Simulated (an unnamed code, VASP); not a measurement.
**TiS2 in VASP and in the unnamed code**

File INCAR:

```
ALGO = Normal ; DIPOL = 0.5 0.5 0.634
EDIFF = 1E-6 ; ENCUT = 400
GGA = PS ; GGA_COMPAT = False
IDIPOL = 3 ; ISIF = 2
ISMEAR = 0 ; IVDW = 13
LASPH = True ; LCHARG = False
LDIPOL = True ; LREAL = False
LWAVE = False ; NBANDS = 19
NELM = 120 ; NELMDL = -8
PREC = Accurate ; SIGMA = 0.04
```

KPOINTS

```
k-points
0
Gamma
  12 12 1
```

POSCAR

```
TiS2
1.0
    3.4015266081      0.0000000000      0.0000000000
   -1.7007633041      2.9458084543      0.0000000000
    0.0000000000      0.0000000000     24.7000000000
S Ti
2 1
Direct
    0.3333333333      0.6666666667      0.5772994604
    0.0000000000      0.0000000000      0.6907817377
    0.6666666667      0.3333333333      0.6344852725
```

Input for the unnamed code:

```yaml
crystal:
  lattice:
    - [3.4015266081, 0.0, 0.0]
    - [-1.7007633041, 2.9458084543, 0.0]
    - [0.0, 0.0, 24.7]
  atoms:
    - { symbol: S, position: [0.3333333333, 0.6666666667, 0.5772994604] }
    - { symbol: Ti, position: [0.6666666667, 0.3333333333, 0.6344852725] }
    - { symbol: S, position: [0.0, 0.0, 0.6907817377] }
basis:
  ecutwfc: 420
kpoints:
  mp_grid: { grid: [12, 12, 1] }
hamiltonian:
  xc: pbesol
  dispersion: d4
  pseudopotentials: { kind: paw, paw: { folder: soft_1 } }
scf:
  occupations: { method: gaussian, width: 0.04 }
  n_extra_bands: 7
  max_iter: 160
output:
  forces: true
  eigenvalues: true
  write_density: true
  write_potential: true
  elf: true
  volumetric_format: npy
efield:
  axis: 3
  dipole_correction: true
```

Alike in both runs: task single point; functional PBEsol; dispersion D4; k mesh 12 × 12 × 1; occupations gaussian, width 0.04 eV; no spin polarisation.

|  | VASP | unnamed code |
| --- | --- | --- |
| version | VASP 6.6.1 | unnamed code |
| potentials or method | VASP PAW PBE potentials, release 64 (S, Ti_sv) | scalar-relativistic, plane waves, PAW |
| plane-wave cutoff (eV) | 400 | 420 |
| valence electrons in the cell | 24 | 24 |

|  | VASP | unnamed code | unnamed code less VASP |
| --- | --- | --- | --- |
| rms of the force components (eV/Å) | 0.064 | 0.066 | +0.0020 |

VASP's potentials were made for PBE, not for PBEsol, and the unnamed code warns of the same on its side.

Run times:

- unnamed code: 5.5 s of wall time on 2 threads of an Intel Xeon Platinum 8488C (Sapphire Rapids), started by `dft run input.yaml --threads 2 --pin off --max-ram 5120MiB --backend cpu --events-out ev --progress --plain --runs-dir out`.

Each run was timed once on a shared host, so it is rough. A time includes anything else that the run computed. The unnamed code was a development build.
